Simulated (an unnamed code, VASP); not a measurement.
## ZnGe3: VASP beside the unnamed code

The input INCAR:

```
SYSTEM = ZnGe3
  PREC = Accurate
  ENCUT = 520
  EDIFF = 1E-6
  ISMEAR = 0
  SIGMA = 0.1
  LREAL = .False.
  LASPH = .True.
  NELM = 100
  ALGO = Normal
  ISIF = 2
  LWAVE = .False.
  LCHARG = .True.
  GGA = PE
  LELF = .True.
  LVHAR = .True.
  NBANDS = 35
```

The input KPOINTS:

```
regular mesh
0
Gamma
  6 6 2
  0 0 0
```

POSCAR

```
ZnGe3
1.0
    3.2470262100      0.0000000000      0.0000000000
   -1.6235131100      2.8120071900      0.0000000000
    0.0000000000      0.0000000000      8.3818874600
Zn Ge
1 3
Direct
    0.0000000000      0.0000000000      0.0000000000
    0.3333333300      0.6666666700      0.2586581500
    0.0000000000      0.0000000000      0.5000000000
    0.3333333300      0.6666666700      0.7413418500
```

Input for the unnamed code:

```yaml
crystal:
  lattice:
    - [3.24702621, 0.0, 0.0]
    - [-1.62351311, 2.81200719, 0.0]
    - [0.0, 0.0, 8.38188746]
  atoms:
    - { symbol: Zn, position: [0.0, 0.0, 0.0] }
    - { symbol: Ge, position: [0.33333333, 0.66666667, 0.25865815] }
    - { symbol: Ge, position: [0.0, 0.0, 0.5] }
    - { symbol: Ge, position: [0.33333333, 0.66666667, 0.74134185] }
basis:
  ecutwfc: 420
kpoints:
  mp_grid: { grid: [6, 6, 2] }
hamiltonian:
  xc: pbe
scf:
  occupations: { method: gaussian, width: 0.1 }
  lower_state_search: "off"
output:
  forces: true
  stress: true
  eigenvalues: true
```

Alike in both runs: task single point; functional PBE; k mesh 6 × 6 × 2; occupations gaussian, width 0.1 eV; no spin polarisation.

|  | VASP | unnamed code |
| --- | --- | --- |
| version | VASP 6.6.1 | unnamed code |
| potentials or method | VASP PAW PBE potentials, release 64 (Zn, Ge_d) | scalar-relativistic, plane waves, PAW |
| plane-wave cutoff (eV) | 520 | 420 |
| valence electrons in the cell | 54 | 54 |

VASP gave:

```
gap on the k mesh at the Fermi level (eV)                     : none
pressure (GPa)                                                : 0.3
traceless stress, the component that is largest in VASP (GPa) : -0.81
rms of the force components (eV/Å)                            : 0.271
```

What did the unnamed code give for the same quantities?

gap on the k mesh at the Fermi level (eV): none; pressure (GPa): 0.3; traceless stress, the component that is largest in VASP (GPa): -0.84; rms of the force components (eV/Å): 0.271.

Atom by atom the forces differ by 0.000 eV/Å (rms over components). A gap of «none» marks a metal or a gap that the smearing closes.

The k mesh is coarse, so the values compare programs but aren't converged.

Time and hardware:

|  | VASP | unnamed code |
| --- | --- | --- |
| wall time | not given | 3.1 s |
| run on | 1 core | 1 thread |
| processor | Intel Xeon 6975P-C (Granite Rapids) | Intel Xeon at 2.7 GHz |
| launch command | `mpirun -np 1 vasp_std > vasp.out` | `dft run input.yaml --threads 1 --pin off --max-ram 2560MiB --backend cpu --events-out ev --progress --plain --runs-dir out` |

Each time is that of a single run on a host shared with other jobs, which can slow it. A time includes anything else that the run computed. The unnamed code was a development build. These times show the scale of the cost.
